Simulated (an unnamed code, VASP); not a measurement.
**One calculation of WS2, two programs**

```xyz
3
Lattice="3.1238 0.0000 0.0000 -1.5619 2.7053 0.0000 0.0000 0.0000 19.1450" Properties=species:S:1:pos:R:3 pbc="T T T"
S     1.5619    0.9018    8.0000
S     1.5619    0.9018   11.1450
W     0.0000    1.8036    9.5725
```

Alike in both runs: task single point; functional HSE06; k mesh 6 × 6 × 1; occupations gaussian, width 0.03 eV; no spin polarisation.

|  | VASP | unnamed code |
| --- | --- | --- |
| version | VASP 6.6.1 | unnamed code |
| potentials or method | VASP PAW PBE potentials, release 64 (S, W_sv) | scalar-relativistic, plane waves, PAW |
| plane-wave cutoff (eV) | 400 | 420 |
| valence electrons in the cell | 26 | 26 |

|  | VASP | unnamed code | unnamed code less VASP |
| --- | --- | --- | --- |
| gap on the k mesh at the Fermi level (eV) | 2.57 | 2.57 | +0.004 |
| least direct gap on the mesh (eV) | 2.57 | 2.57 | +0.004 |

The functional is the same, so the differences come from potentials, cutoffs and numerics.

Spin-orbit coupling is off throughout.

Run times:

- unnamed code: 20 s of wall time on 3 threads of an Intel Xeon at 2.3 GHz, started by `dft run input.yaml --threads 3 --pin off --max-ram 7168MiB --backend cpu --events-out ev --progress --plain --runs-dir out`.

Each time is that of a single run on a shared host, so it is rough. A time includes anything else that the run computed. The unnamed code was a development build.
